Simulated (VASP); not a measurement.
# SbP: single point with PBE+D3(BJ)

System: SbP, a slab with vacuum.

```
P Sb
1.0
     3.63300    0.00000    0.00000
    -1.81650    3.14627    0.00000
     0.00000    0.00000   28.00000
P Sb
1 1
Direct
  0.33333 0.66667 0.52761
  0.66667 0.33333 0.47239
```

```yaml
Program: VASP 6.6.1
Task: single point
Functional: PBE
Dispersion: D3(BJ)
Potentials_or_basis: VASP PAW PBE potentials, release 64 (P, Sb)
Cutoff: 400 eV
k_mesh: 9 × 9 × 1
Occupations: gaussian, width 0.02 eV
Spin: no spin polarisation
Dipole_correction: yes
Further_INCAR_settings: ALGO = Normal; EDIFF = 1e-06; NBANDS = 12; NELMDL = -8
```

The largest force is 0.943 eV/Å, the band gap on the k mesh is 1.03 eV (least direct gap 2.34 eV) and the dispersion energy per atom is -0.229 eV.

Forces in eV/Å, atoms in the order of the input:
```
P    0.000  0.000 -0.943
Sb   0.000  0.000  0.943
```

Levels at points of the mesh, in eV from the valence-band top:
| k point | band 3 | band 4 | band 5 | band 6 | band 7 | band 8 |
| --- | --- | --- | --- | --- | --- | --- |
| (0.00, 0.00, 0.00) | -1.34 | 0.00 | 0.00 | 2.40 | 3.53 | 3.53 |

It took 40 s on 1 thread of Intel Xeon 8481C (shared host), peak memory 0.32 GiB.

Caveat: spin-orbit coupling is left out, which moves the levels of the heavy elements.
